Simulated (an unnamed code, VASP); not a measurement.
## Zn4SiN: VASP beside the unnamed code

```
Zn Si N
1.0
     3.91442    0.00000    0.00000
     0.00000    3.91442    0.00000
     0.00000    0.00000    5.80393
Zn Si N
4 1 1
Direct
  0.50000 0.00000 0.77161
  0.00000 0.50000 0.22839
  0.50000 0.00000 0.22839
  0.00000 0.50000 0.77161
  0.50000 0.50000 0.50000
  0.00000 0.00000 0.00000
```

Change from the starting cell: species swapped into the Na4SeS type (P4/mmm, No. 123).

Alike in both runs: functional PBE; k mesh 4 × 4 × 4; occupations gaussian, width 0.1 eV; no spin polarisation.

The unnamed code relaxed the structure, and its values are those at the end. VASP's run is a single point on that final structure, the one shown.

```csv
,VASP,unnamed code
version,VASP 6.6.1,unnamed code
potentials or method,"VASP PAW PBE potentials, release 64 (Zn, Si, N)","scalar-relativistic, plane waves, PAW"
plane-wave cutoff (eV),520,420
valence electrons in the cell,57,57
```

```csv
,VASP,unnamed code,unnamed code less VASP
gap on the k mesh at the Fermi level (eV),none,none,-
pressure (GPa),0.4,0.1,-0.29
rms of the force components (eV/Å),0.007,0.002,-0.0051
```

A gap of «none» marks a metal or a gap that the smearing closes. With one functional, cell and mesh, what is left measures potentials, basis and numerics.

The k mesh is coarse, so the values compare programs but aren't converged.

Time and hardware:

|  | VASP | unnamed code |
| --- | --- | --- |
| wall time | not given | 14 s |
| run on | 1 core | 1 thread |
| processor | Intel Xeon 8481C | Intel Xeon 6975P-C (Granite Rapids) |
| launch command | `mpirun -np 1 vasp_std > vasp.out` | `dft run input.yaml --threads 1 --pin off --max-ram 2560MiB --backend cpu --events-out ev --progress --plain --runs-dir out` |

Each time is that of a single run on a host shared with other jobs, which can slow it. The unnamed code's time covers its whole relaxation, of 6 steps. The unnamed code was a development build. These times show the scale of the cost.
